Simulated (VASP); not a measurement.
A run of VASP 6.6.1 is set up as follows.

File INCAR:

```
SYSTEM = MoS2
  PREC = Accurate
  ENCUT = 500
  EDIFF = 1E-6
  ISMEAR = 0
  SIGMA = 0.01
  LREAL = .False.
  LASPH = .True.
  NELM = 120
  ALGO = Normal
  ISIF = 2
  LWAVE = .False.
  LCHARG = .False.
  GGA = PE
  NBANDS = 20
  GGA_COMPAT = .False.
```

The input KPOINTS:

```
regular mesh
0
Gamma
  6 6 6
  0 0 0
```

Contents of POSCAR:

```
MoS2
1.0
    1.5875903435      0.9165957122      6.1939280070
   -1.5875903435      0.9165957122      6.1939280070
    0.0000000000     -1.8331914244      6.1939280070
Mo S
1 2
Direct
    0.0000965174      0.0000965174      0.0000965174
    0.2497906771      0.2497906771      0.2497906771
    0.4171128055      0.4171128055      0.4171128055
```

Potentials or basis: VASP PAW PBE potentials, release 64 (Mo_sv, S).

Command:

```sh
$ cat potpaw_PBE.64/Mo_sv/POTCAR potpaw_PBE.64/S/POTCAR > POTCAR
$ mpirun -np 1 vasp_std > vasp.out
```

Task: Predict the largest force.

Result: 0.103 eV/Å.

Task: Estimate the pressure.

Result: 2.3 GPa.

Task: Predict the band gap on the k mesh.

Result: 0.97 eV (least direct gap 1.69 eV).

Forces in eV/Å, atoms in the order of the input:
```
Mo   0.000  0.000  0.001
S    0.000  0.000 -0.103
S    0.000  0.000  0.101
```

A k mesh can miss the band edges. Expect the measured gap to be larger: semilocal functionals such as PBE lack the derivative discontinuity.

Time and hardware: the PBE single point behind this (3 atoms in its input) took 79 s on one MPI rank of Intel Xeon (Emerald Rapids). The host was shared with other jobs.
